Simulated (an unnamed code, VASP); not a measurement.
**Ge in VASP and in the unnamed code**

```
Ge
1.0
    -2.60608    2.60608    1.42378
     2.60608   -2.60608    1.42378
     2.60608    2.60608   -1.42378
Ge
2
Direct
  0.25000 0.75000 0.50000
  0.50000 0.50000 0.00000
```

Alike in both runs: functional PBE; k mesh 16 × 16 × 16; occupations fermi-dirac, width 0.15 eV; no spin polarisation.

The unnamed code relaxed the structure, and its values are those at the end. VASP's run is a single point on that final structure, the one shown.

|  | VASP | unnamed code |
| --- | --- | --- |
| version | VASP 6.6.1 | unnamed code |
| potentials or method | VASP PAW PBE potentials, release 64 (Ge_d) | scalar-relativistic, plane waves, PAW |
| plane-wave cutoff (eV) | 520 | 420 |
| valence electrons in the cell | 28 | 28 |

|  | VASP | unnamed code | unnamed code less VASP |
| --- | --- | --- | --- |
| gap on the k mesh at the Fermi level (eV) | none | none | - |
| pressure (GPa) | 0.0 | 0.0 | -0.02 |

A gap of «none» marks a metal or a gap that the smearing closes.

Run times:

- unnamed code: 57 s of wall time on 4 threads of an Intel Xeon at 2.5 GHz (Skylake/Cascade Lake), started by `dft run input.yaml --threads 4 --pin off --max-ram 10240MiB --backend cpu --events-out ev --progress --plain --runs-dir out`.

Each time is that of a single run on a host shared with other jobs, which can slow it. The unnamed code's time covers its whole relaxation, of 5 steps. The unnamed code was a development build.
